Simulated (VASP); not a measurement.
A run of VASP 6.6.1 is set up as follows.

File INCAR:

```
ALGO = Fast
EDIFF = 1E-7
EDIFFG = -0.002
ENCUT = 600
GGA = PS
IBRION = 2
ISIF = 3
ISMEAR = 0
LASPH = T
LCHARG = F
LREAL = F
LWAVE = F
NELM = 100
NSW = 100
PREC = Accurate
SIGMA = 0.1
```

KPOINTS

```
k-points
0
Gamma
  18 18 10
```

Contents of POSCAR:

```
Re
1.0
    2.7608000000      0.0000000000      0.0000000000
   -1.3804000000      2.3909229348      0.0000000000
    0.0000000000      0.0000000000      4.4582000000
Re
2
Direct
    0.3333333333      0.6666666667      0.2500000000
    0.6666666667      0.3333333333      0.7500000000
```

Potentials or basis: VASP PAW PBE potentials, release 64 (Re).

The run is started by

```bash
$ cat potpaw_PBE.64/Re/POTCAR > POTCAR
$ mpirun -np 1 vasp_std > vasp.out
```

(1) What does it give for the relaxed volume?

(2) Estimate the band gap on the k mesh.

(3) Estimate the space group after relaxing (to 0.1 Å).

(4) Estimate the relaxed cell.

Results:

(1) 14.56 Å³/atom.

(2) zero (bands 7 and 8 overlap by 3.23 eV).

(3) P6_3/mmc (No. 194).

(4) a = 2.751 Å, b = 2.751 Å, c = 4.443 Å, α = 90.00°, β = 90.00°, γ = 120.00°.

Caveat: the PAW data sets were made with another functional, which shifts forces and pressure a little; spin-orbit coupling is left out, which moves the levels of the heavy elements.

Cost: the PBEsol cell relaxation behind this (2 atoms in its input) needed 2.4 min on one MPI rank of Intel Xeon 6975P-C (Granite Rapids). The host was shared with other jobs, which can slow a run.
